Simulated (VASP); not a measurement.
Cd7O8 (a cell with a defect), 15 atoms in the cell. The cell holds a defect, 15 atoms: a = 6.637 Å, b = 6.637 Å, c = 6.637 Å, α = 60.00°, β = 60.00°, γ = 60.00°. 

- Program: VASP 6.6.1
- Task: single point
- Functional: PBE
- Potentials or basis: VASP PAW PBE potentials, release 64 (O, Cd)
- Cutoff: 520 eV
- k mesh: 3 × 3 × 3
- Occupations: gaussian, width 0.1 eV
- Spin: no spin polarisation
- Dipole correction: no
- Further INCAR settings: LREAL = Auto; ALGO = Normal; EDIFF = 1e-06; NBANDS = 79

Potentials or basis: VASP PAW PBE potentials, release 64 (O, Cd).

Run with:

```bash
$ cat potpaw_PBE.64/O/POTCAR potpaw_PBE.64/Cd/POTCAR > POTCAR
$ mpirun -np 1 vasp_std > vasp.out
```

Hardware: 1 thread of AMD EPYC 9R45 96-Core Processor (Zen 5), with other jobs on the host.

**Question.** Estimate the wall time of this run.

**Answer.** Wall time 6.4 min on 1 thread of AMD EPYC 9R45 96-Core Processor (Zen 5), on a shared host, peak memory 0.39 GiB. Counts: scf iterations 20, k points 14.
